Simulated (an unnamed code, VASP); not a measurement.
One calculation of K, two programs

```xyz
2
Lattice="4.7624 0.0000 0.0000 -2.3812 4.1244 0.0000 0.0000 0.0000 7.8300" Properties=species:S:1:pos:R:3 pbc="T T T"
K     0.0000    2.7496    1.9575
K     2.3812    1.3748    5.8725
```

Alike in both runs: functional r2SCAN; k mesh 15 × 15 × 8; occupations gaussian, width 0.1 eV; no spin polarisation.

The unnamed code relaxed the structure, and its values are those at the end. VASP's run is a single point on that final structure, the one shown.

|  | VASP | unnamed code |
| --- | --- | --- |
| version | VASP 6.6.1 | unnamed code |
| potentials or method | VASP PAW PBE potentials, release 64 (K_sv) | scalar-relativistic, plane waves, PAW |
| plane-wave cutoff (eV) | 520 | 500 |
| valence electrons in the cell | 18 | 18 |

|  | VASP | unnamed code | unnamed code less VASP |
| --- | --- | --- | --- |
| gap on the k mesh at the Fermi level (eV) | none | none | - |
| pressure (GPa) | 0.0 | 0.0 | +0.01 |

VASP's potentials were made for PBE, not for r2SCAN. A gap of «none» marks a metal or a gap that the smearing closes.
